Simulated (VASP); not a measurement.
# Lu (P6_3/mmc) in VASP: a series of runs

The runs below take Lu through single point, with revPBE.

Program: VASP 6.6.1. These are calculated values, not measurements. Logs are shortened: lines on timing, memory, paths and dates and some standing lists are left out, and cuts for length are marked.

### 1 The cell of the first run

Symmetry: P6_3/mmc, No. 194, hexagonal system. The conventional cell has a = 3.635 Å, b = 3.635 Å, c = 5.697 Å, α = 90.00°, β = 90.00°, γ = 120.00°. Lu (site symmetry -6m2) has 12 Lu at 3.54 to 3.63 Å within 4.6 Å.

### 2 Single point, revPBE (32.59 Å³/atom)

File INCAR:

```
PREC = Accurate
ENCUT = 520
EDIFF = 1E-6
ISMEAR = -1
SIGMA = 0.1
LREAL = False
LASPH = True
NELM = 60
ALGO = Normal
ISIF = 2
LWAVE = False
LCHARG = False
GGA = RE
NBANDS = 32
```

File KPOINTS:

```
Automatic mesh
0
Gamma
  17 17 10
```

File POSCAR:

```
Lu
1.0
    3.6348187246      0.0000000000      0.0000000000
   -1.8174093623      3.1478453536      0.0000000000
    0.0000000000      0.0000000000      5.6967136158
Lu
2
Direct
    0.3333333333      0.6666666667      0.2500000000
    0.6666666667      0.3333333333      0.7500000000
```

Potentials or basis: VASP PAW PBE potentials, release 64 (Lu).

Command:

```console
cat potpaw_PBE.64/Lu/POTCAR > POTCAR
mpirun -np 1 vasp_std > vasp.out
```

OUTCAR:

```text
PREC = Accurate
   ENCUT = 520
   EDIFF = 1E-6
   ISMEAR = -1
   LREAL = False
   LASPH = True
   NELM = 60
   ISIF = 2
   GGA = RE

 ion  position               nearest neighbor table
   1  0.333  0.667  0.250-   2 3.54   2 3.54   2 3.54   2 3.54   2 3.54   2 3.54
   2  0.667  0.333  0.750-   1 3.54   1 3.54   1 3.54   1 3.54   1 3.54   1 3.54

  LATTYP: Found a hexagonal cell.
 ALAT       =     3.6348187246
 C/A-ratio  =     1.5672620968

  Lattice vectors:

 A1 = (   3.6348187246,   0.0000000000,   0.0000000000)
 A2 = (  -1.8174093623,   3.1478453536,   0.0000000000)
 A3 = (   0.0000000000,   0.0000000000,   5.6967136158)

Analysis of symmetry for initial positions (statically):
=====================================================================
 Subroutine PRICEL returns:
 Original cell was already a primitive cell.

 Routine SETGRP: Setting up the symmetry group for a
 hexagonal supercell.

 Subroutine GETGRP returns: Found 24 space group operations
 (whereof 12 operations were pure point group operations)
 out of a pool of 24 trial point group operations.

The static configuration has the point symmetry D_3d.
 The point group associated with its full space group is D_6h.

Analysis of symmetry for dynamics (positions and initial velocities):
=====================================================================
 Subroutine PRICEL returns:
 Original cell was already a primitive cell.

 Routine SETGRP: Setting up the symmetry group for a
 hexagonal supercell.

 Subroutine GETGRP returns: Found 24 space group operations
 (whereof 12 operations were pure point group operations)
 out of a pool of 24 trial point group operations.

The dynamic configuration has the point symmetry D_3d.
 The point group associated with its full space group is D_6h.

 Subroutine INISYM returns: Found 24 space group operations
 (whereof 12 operations are pure point group operations),
 and found     1 'primitive' translations

----------------------------------------------------------------------------------------

                                     Primitive cell

  volume of cell :      65.1809

  direct lattice vectors                    reciprocal lattice vectors
     3.634818725  0.000000000  0.000000000     0.275116884  0.158838807  0.000000000
    -1.817409362  3.147845354  0.000000000     0.000000000  0.317677614  0.000000000
[... 74 lines left out ...]
   NGXF,Y,Z  is equivalent  to a cutoff of  25.61, 25.61, 24.51 a.u.
 SYSTEM =  unknown system
   PREC   = accura    normal or accurate (medium, high low for compatibility)
   ISTART =      0    job   : 0-new  1-cont  2-samecut
   ICHARG =      2    charge: 1-file 2-atom 10-const
   ISPIN  =      1    spin polarized calculation?
   LNONCOLLINEAR =      F non collinear calculations
   LSORBIT =      F    spin-orbit coupling
   LASPH  =      T    aspherical Exc in radial PAW
   ENCUT  =  520.0 eV  38.22 Ry    6.18 a.u.   6.76  6.76 10.59*2*pi/ulx,y,z
   NELM   =     60;   NELMIN=  2; NELMDL= -5     # of ELM steps
   EDIFF  = 0.1E-05   stopping-criterion for ELM
   LREAL  =      F    real-space projection
   EDIFFG = 0.1E-04   stopping-criterion for IOM
   NSW    =      0    number of steps for IOM
   IBRION =     -1    ionic relax: 0-MD 1-quasi-New 2-CG
   NFREE  =      0    steps in history (QN), initial steepest desc. (CG)
   ISIF   =      2    stress and relaxation
   ISYM   =      2    0-nonsym 1-usesym 2-fastsym
   POTIM  = 0.5000    time-step for ionic-motion
   TEBEG  =    0.0;   TEEND  =   0.0 temperature during run
   PSTRESS=    0.0 pullay stress
   NELECT =      50.0000    total number of electrons
   NUPDOWN=      -1.0000    fix difference up-down
   EMIN   =  10.00;   EMAX   =-10.00  energy-range for DOS
   EFERMI =   0.00;   METHOD = LEGACY
   ISMEAR =    -1;   SIGMA  =   0.10  broadening in eV -4-tet -1-fermi 0-gaus
   EFERMI_NEDOS =   21; number of points for ismear=-14 and -15
   IALGO  =     38    algorithm
   IMIX   =      4    mixing-type and parameters
     AMIX     =   0.40;   BMIX     =  1.00
     AMIX_MAG =   1.60;   BMIX_MAG =  1.00
  volume/ion in A,a.u.               =      32.59       219.93
  Fermi-wavevector in a.u.,A,eV,Ry     =   1.498619  2.831980 30.556778  2.245860
  Thomas-Fermi vector in A             =   2.610355
   LORBIT       =      0    0 simple, 1 ext, 2 COOP (PROOUT), +10 PAW based schemes
   GGA     = RE    functional components
   LHFCALC =     F    Hartree Fock is set to
   AEXX    =    0.0000 exact exchange contribution
   IVDW    =     0    specifies the selected vdW correction
   LEPSILON=     F    determine dielectric tensor
   LRPA    =     F    only Hartree local field effects (RPA)
 non-spin polarized calculation
  energy-cutoff  :      520.00
  volume of cell :       65.18
 maximum number of plane-waves:      1773
 NGX is ok and might be reduce to    28

 number of electron      50.0000025 magnetization

 Free energy of the ion-electron system (eV)
  ---------------------------------------------------
  ext. energy  EPLUGINS =         0.00000000
  ---------------------------------------------------
  free energy    TOTEN  =        -8.50061202 eV

  energy without entropy =       -8.37999271  energy(sigma->0) =       -8.44030236

 E-fermi :   1.8773     XC(G=0): -10.0326

 val. band max:        1.8753481194   @ k =   0.4118   0.0000   0.3000
 cond. band min:       1.8784568503   @ k =   0.2941   0.1765   0.3000
 fundamental gap:      0.0031087309
 Fermi energy:         1.8773185696

 k-point     1 :       0.0000    0.0000    0.0000
  band No.  band energies     occupation
      1     -54.6233      2.00000
      2     -54.6030      2.00000
      3     -25.4404      2.00000
      4     -25.1553      2.00000
      5     -25.1553      2.00000
      6     -25.0980      2.00000
[... 829 lines left out ...]
     31       5.8008      0.00000
     32       6.5261      0.00000

 [... further k-points ...]
[... 5 lines left out ...]
  --------------------------------------------------------------------------------------
  -------------------------------------------------------------------------------------
  Total       -1.1981094     -1.1981094     -1.1154990      0.0000000      0.0000000     -0.0000000
  in kB      -29.4500842    -29.4500842    -27.4194813      0.0000000      0.0000000     -0.0000000
  external PRESSURE =     -28.7732166 kB  Pullay stress =       0.0000000 kB

 VOLUME and BASIS-vectors are now :
 -----------------------------------------------------------------------------
  energy-cutoff  :      520.00
  volume of cell :       65.18
      direct lattice vectors                 reciprocal lattice vectors
     3.634818725  0.000000000  0.000000000     0.275116884  0.158838807  0.000000000
    -1.817409362  3.147845354  0.000000000     0.000000000  0.317677614  0.000000000
     0.000000000  0.000000000  5.696713616     0.000000000  0.000000000  0.175539805

 POSITION                                       TOTAL-FORCE (eV/Angst)
 -----------------------------------------------------------------------------------
     -0.00000      2.09856      1.42418        -0.000000     -0.000000      0.000000
      1.81741      1.04928      4.27254         0.000000      0.000000      0.000000
 -----------------------------------------------------------------------------------
    total drift:                                0.000000     -0.000000      0.000000

  FREE ENERGIE OF THE ION-ELECTRON SYSTEM (eV)
  ---------------------------------------------------
  free  energy   TOTEN  =        -8.5006120156 eV

  energy  without entropy=       -8.3799927068  energy(sigma->0) =       -8.44030236
```

It took 3.4 min on 1 thread of Intel Xeon Platinum 8559C (Emerald Rapids), shared host; peak memory 0.43 GiB.

What came out:

```yaml
Free_energy: -8.5006 eV
Pressure: -2.9 GPa
Band_gap_on_the_k_mesh: zero (bands 25 and 26 overlap by 1.64 eV)
```

Caveat: the PAW data sets were made with another functional, which shifts forces and pressure a little; spin-orbit coupling is left out, which moves the levels of the heavy elements.

### 3 Single point, revPBE (33.80 Å³/atom)

This run uses another cell than the first one, of 33.80 Å³/atom.

File INCAR:

```
PREC = Accurate
ENCUT = 520
EDIFF = 1E-6
ISMEAR = -1
SIGMA = 0.1
LREAL = F
LASPH = T
NELM = 60
ALGO = Normal
ISIF = 2
LWAVE = F
LCHARG = F
GGA = RE
NBANDS = 32
```

File KPOINTS:

```
regular mesh
0
Gamma
  17 17 10
```

File POSCAR:

```
Lu
1.0
    3.6791501513      0.0000000000      0.0000000000
   -1.8395750756      3.1862374953      0.0000000000
    0.0000000000      0.0000000000      5.7661925806
Lu
2
Direct
    0.3333333333      0.6666666667      0.2500000000
    0.6666666667      0.3333333333      0.7500000000
```

Potentials or basis: VASP PAW PBE potentials, release 64 (Lu).

Command:

```console
cat potpaw_PBE.64/Lu/POTCAR > POTCAR
mpirun -np 1 vasp_std > vasp.out
```

OUTCAR:

```text
PREC = Accurate
   ENCUT = 520
   EDIFF = 1E-6
   ISMEAR = -1
   LREAL = F
   LASPH = T
   NELM = 60
   ISIF = 2
   GGA = RE

 ion  position               nearest neighbor table
   1  0.333  0.667  0.250-   2 3.58   2 3.58   2 3.58   2 3.58   2 3.58   2 3.58
   2  0.667  0.333  0.750-   1 3.58   1 3.58   1 3.58   1 3.58   1 3.58   1 3.58

  LATTYP: Found a hexagonal cell.
 ALAT       =     3.6791501513
 C/A-ratio  =     1.5672620968

  Lattice vectors:

 A1 = (   3.6791501513,   0.0000000000,   0.0000000000)
 A2 = (  -1.8395750756,   3.1862374953,   0.0000000000)
 A3 = (   0.0000000000,   0.0000000000,   5.7661925806)

Analysis of symmetry for initial positions (statically):
=====================================================================
 Subroutine PRICEL returns:
 Original cell was already a primitive cell.

 Routine SETGRP: Setting up the symmetry group for a
 hexagonal supercell.

 Subroutine GETGRP returns: Found 24 space group operations
 (whereof 12 operations were pure point group operations)
 out of a pool of 24 trial point group operations.

The static configuration has the point symmetry D_3d.
 The point group associated with its full space group is D_6h.

Analysis of symmetry for dynamics (positions and initial velocities):
=====================================================================
 Subroutine PRICEL returns:
 Original cell was already a primitive cell.

 Routine SETGRP: Setting up the symmetry group for a
 hexagonal supercell.

 Subroutine GETGRP returns: Found 24 space group operations
 (whereof 12 operations were pure point group operations)
 out of a pool of 24 trial point group operations.

The dynamic configuration has the point symmetry D_3d.
 The point group associated with its full space group is D_6h.

 Subroutine INISYM returns: Found 24 space group operations
 (whereof 12 operations are pure point group operations),
 and found     1 'primitive' translations

----------------------------------------------------------------------------------------

                                     Primitive cell

  volume of cell :      67.5950

  direct lattice vectors                    reciprocal lattice vectors
     3.679150151  0.000000000  0.000000000     0.271801900  0.156924900  0.000000000
    -1.839575076  3.186237495  0.000000000     0.000000000  0.313849800  0.000000000
     0.000000000  0.000000000  5.766192581     0.000000000  0.000000000  0.173424662

  length of vectors
     3.679150151  3.679150151  5.766192581     0.313849800  0.313849800  0.173424662

  position of ions in fractional coordinates (direct lattice)
     0.333333333  0.666666667  0.250000000
     0.666666667  0.333333333  0.750000000

  ion indices of the primitive-cell ions
   primitive index   ion index
                 1           1
                 2           2

----------------------------------------------------------------------------------------

 KPOINTS: regular mesh

Automatic generation of k-mesh.
 Grid dimensions read from file:
 generate k-points for:   17   17   10

 Generating k-lattice:

  Cartesian coordinates                     Fractional coordinates (reciprocal lattice)
     0.015988347  0.009230876  0.000000000     0.058823529  0.000000000  0.000000000
     0.000000000  0.018461753  0.000000000     0.000000000  0.058823529  0.000000000
     0.000000000  0.000000000  0.017342466     0.000000000  0.000000000  0.100000000

  Length of vectors
     0.018461753  0.018461753  0.017342466

  Shift w.r.t. Gamma in fractional coordinates (k-lattice)
     0.000000000  0.000000000  0.000000000

 Subroutine IBZKPT returns following result:
 ===========================================

 Found    198 irreducible k-points:

 Following reciprocal coordinates:
            Coordinates               Weight
  0.000000  0.000000  0.000000      1.000000
  0.058824  0.000000  0.000000      6.000000
  0.117647  0.000000  0.000000      6.000000
  0.176471  0.000000  0.000000      6.000000
  0.235294  0.000000  0.000000      6.000000
  0.294118  0.000000  0.000000      6.000000
[... 16 lines left out ...]
  0.411765  0.117647  0.000000     12.000000
  0.176471  0.176471  0.000000      6.000000
 [... further k-points ...]
   k-points           NKPTS =    198   k-points in BZ     NKDIM =    198   number of bands    NBANDS=     32
   number of dos      NEDOS =    301   number of ions     NIONS =      2
   total plane-waves  NPLWV =  37632
   dimension x,y,z NGX =    28 NGY =   28 NGZ =   48
   dimension x,y,z NGXF=    56 NGYF=   56 NGZF=   96
   ions per type =               2
   NGX,Y,Z   is equivalent  to a cutoff of  12.65, 12.65, 13.84 a.u.
   NGXF,Y,Z  is equivalent  to a cutoff of  25.30, 25.30, 27.68 a.u.
 SYSTEM =  unknown system
   PREC   = accura    normal or accurate (medium, high low for compatibility)
   ISTART =      0    job   : 0-new  1-cont  2-samecut
   ICHARG =      2    charge: 1-file 2-atom 10-const
   ISPIN  =      1    spin polarized calculation?
   LNONCOLLINEAR =      F non collinear calculations
   LSORBIT =      F    spin-orbit coupling
   LASPH  =      T    aspherical Exc in radial PAW
   ENCUT  =  520.0 eV  38.22 Ry    6.18 a.u.   6.84  6.84 10.72*2*pi/ulx,y,z
   NELM   =     60;   NELMIN=  2; NELMDL= -5     # of ELM steps
   EDIFF  = 0.1E-05   stopping-criterion for ELM
   LREAL  =      F    real-space projection
   EDIFFG = 0.1E-04   stopping-criterion for IOM
   NSW    =      0    number of steps for IOM
   IBRION =     -1    ionic relax: 0-MD 1-quasi-New 2-CG
   NFREE  =      0    steps in history (QN), initial steepest desc. (CG)
   ISIF   =      2    stress and relaxation
   ISYM   =      2    0-nonsym 1-usesym 2-fastsym
   POTIM  = 0.5000    time-step for ionic-motion
   TEBEG  =    0.0;   TEEND  =   0.0 temperature during run
   PSTRESS=    0.0 pullay stress
   NELECT =      50.0000    total number of electrons
   NUPDOWN=      -1.0000    fix difference up-down
   EMIN   =  10.00;   EMAX   =-10.00  energy-range for DOS
   EFERMI =   0.00;   METHOD = LEGACY
   ISMEAR =    -1;   SIGMA  =   0.10  broadening in eV -4-tet -1-fermi 0-gaus
   EFERMI_NEDOS =   21; number of points for ismear=-14 and -15
   IALGO  =     38    algorithm
   IMIX   =      4    mixing-type and parameters
     AMIX     =   0.40;   BMIX     =  1.00
     AMIX_MAG =   1.60;   BMIX_MAG =  1.00
  volume/ion in A,a.u.               =      33.80       228.08
  Fermi-wavevector in a.u.,A,eV,Ry     =   1.480562  2.797856 29.824835  2.192064
  Thomas-Fermi vector in A             =   2.594581
   LORBIT       =      0    0 simple, 1 ext, 2 COOP (PROOUT), +10 PAW based schemes
   GGA     = RE    functional components
   LHFCALC =     F    Hartree Fock is set to
   AEXX    =    0.0000 exact exchange contribution
   IVDW    =     0    specifies the selected vdW correction
   LEPSILON=     F    determine dielectric tensor
   LRPA    =     F    only Hartree local field effects (RPA)
 non-spin polarized calculation
  energy-cutoff  :      520.00
  volume of cell :       67.60
 maximum number of plane-waves:      1846
 NGX is ok and might be reduce to    28

 number of electron      50.0000003 magnetization

 Free energy of the ion-electron system (eV)
  ---------------------------------------------------
  ext. energy  EPLUGINS =         0.00000000
  ---------------------------------------------------
  free energy    TOTEN  =        -8.44979001 eV

  energy without entropy =       -8.32512465  energy(sigma->0) =       -8.38745733

 E-fermi :   1.7463     XC(G=0):  -9.8717

 val. band max:        1.7438755679   @ k =   0.4706   0.0588   0.4000
 cond. band min:       1.7463550142   @ k =   0.2353   0.1176   0.3000
 fundamental gap:      0.0024794463
 Fermi energy:         1.7462808620

 k-point     1 :       0.0000    0.0000    0.0000
  band No.  band energies     occupation
      1     -54.8533      2.00000
      2     -54.8363      2.00000
      3     -25.6384      2.00000
      4     -25.3903      2.00000
      5     -25.3903      2.00000
      6     -25.3396      2.00000
[... 24 lines left out ...]
     31       4.8901      0.00000
     32       4.8901      0.00000

 k-point     2 :       0.0588    0.0000    0.0000
  band No.  band energies     occupation
      1     -54.8529      2.00000
      2     -54.8361      2.00000
      3     -25.6352      2.00000
      4     -25.3966      2.00000
      5     -25.3925      2.00000
      6     -25.3464      2.00000
[... 762 lines left out ...]
 k-point    24 :       0.1765    0.1765    0.0000
  band No.  band energies     occupation
      1     -54.8449      2.00000
      2     -54.8342      2.00000
      3     -25.5627      2.00000
      4     -25.4944      2.00000
      5     -25.4896      2.00000
      6     -25.4218      2.00000
[... 24 lines left out ...]
     31       5.5481      0.00000
     32       6.2408      0.00000

 [... further k-points ...]
[... 5 lines left out ...]
  --------------------------------------------------------------------------------------
  -------------------------------------------------------------------------------------
  Total       -1.7317548     -1.7317548     -1.6091434     -0.0000000      0.0000000      0.0000000
  in kB      -41.0470732    -41.0470732    -38.1408644     -0.0000000      0.0000000      0.0000000
  external PRESSURE =     -40.0783369 kB  Pullay stress =       0.0000000 kB

 VOLUME and BASIS-vectors are now :
 -----------------------------------------------------------------------------
  energy-cutoff  :      520.00
  volume of cell :       67.60
      direct lattice vectors                 reciprocal lattice vectors
     3.679150151  0.000000000  0.000000000     0.271801900  0.156924900  0.000000000
    -1.839575076  3.186237495  0.000000000     0.000000000  0.313849800  0.000000000
     0.000000000  0.000000000  5.766192581     0.000000000  0.000000000  0.173424662

 POSITION                                       TOTAL-FORCE (eV/Angst)
 -----------------------------------------------------------------------------------
     -0.00000      2.12416      1.44155        -0.000000      0.000000      0.000000
      1.83958      1.06208      4.32464         0.000000      0.000000      0.000000
 -----------------------------------------------------------------------------------
    total drift:                               -0.000000      0.000000     -0.000000

  FREE ENERGIE OF THE ION-ELECTRON SYSTEM (eV)
  ---------------------------------------------------
  free  energy   TOTEN  =        -8.4497900144 eV

  energy  without entropy=       -8.3251246488  energy(sigma->0) =       -8.38745733
```

stdout:

```text
POSCAR found type information on POSCAR Lu
 POSCAR found :  1 types and       2 ions
 scaLAPACK will be used
 -----------------------------------------------------------------------------
|                                                                             |
|                                                                             |
|     You enforced a specific xc type in the INCAR file but a different       |
|     I HOPE YOU KNOW WHAT YOU ARE DOING!                                     |
|                                                                             |
 -----------------------------------------------------------------------------

 LDA part: xc-table for (Slater+PW92), standard interpolation
 POSCAR, INCAR and KPOINTS ok, starting setup
 FFT: planning ... GRIDC
 FFT: planning ... GRID_SOFT
 FFT: planning ... GRID
 WAVECAR not read
 entering main loop
```

Run time: 3.7 min. Hardware: 1 thread of Intel Xeon Platinum 8559C (Emerald Rapids), shared host; peak memory 0.45 GiB.

What came out:

| Item | Value |
| --- | --- |
| Free energy | -8.4498 eV |
| Pressure | -4.0 GPa |
| Band gap on the k mesh | zero (bands 25 and 26 overlap by 1.60 eV) |

Caveat: the cell stands under tension; the PAW data sets were made with another functional, which shifts forces and pressure a little; spin-orbit coupling is left out, which moves the levels of the heavy elements.
